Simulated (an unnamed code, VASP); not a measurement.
## HF in VASP and in the unnamed code

```
H F
1.0
     2.21333    0.00000    0.00000
     0.00000    2.21333    0.00000
     0.00000    0.00000    3.92641
H F
1 1
Cartesian
  1.1067 1.1067 0.0000
  0.0000 0.0000 0.0000
```

Alike in both runs: functional PBE; k mesh 10 × 10 × 6; occupations gaussian, width 0.02 eV; no spin polarisation.

The unnamed code relaxed the structure, and its values are those at the end. VASP's run is a single point on that final structure, the one shown.

```csv
,VASP,unnamed code
version,VASP 6.6.1,unnamed code
potentials or method,"VASP PAW PBE potentials, release 64 (H, F), cutoff 520 eV","scalar-relativistic, plane waves, PAW"
valence electrons in the cell,8,8
```

|  | VASP | unnamed code | unnamed code less VASP |
| --- | --- | --- | --- |
| gap on the k mesh at the Fermi level (eV) | 2.99 | 3.00 | +0.012 |
| least direct gap on the mesh (eV) | 3.85 | 3.87 | +0.017 |
| pressure (GPa) | -0.4 | 0.0 | +0.37 |

Run times:

- unnamed code: 4.6 s of wall time on 1 thread of an Arm Neoverse V1, started by `dft run input.yaml --threads 1 --pin off --max-ram 2560MiB --backend cpu --events-out ev --progress --plain --runs-dir out`.

Each time is that of a single run on a host shared with other jobs, which can slow it. The unnamed code's time covers its whole relaxation, of 4 steps. The unnamed code was a development build. These times show the scale of the cost.
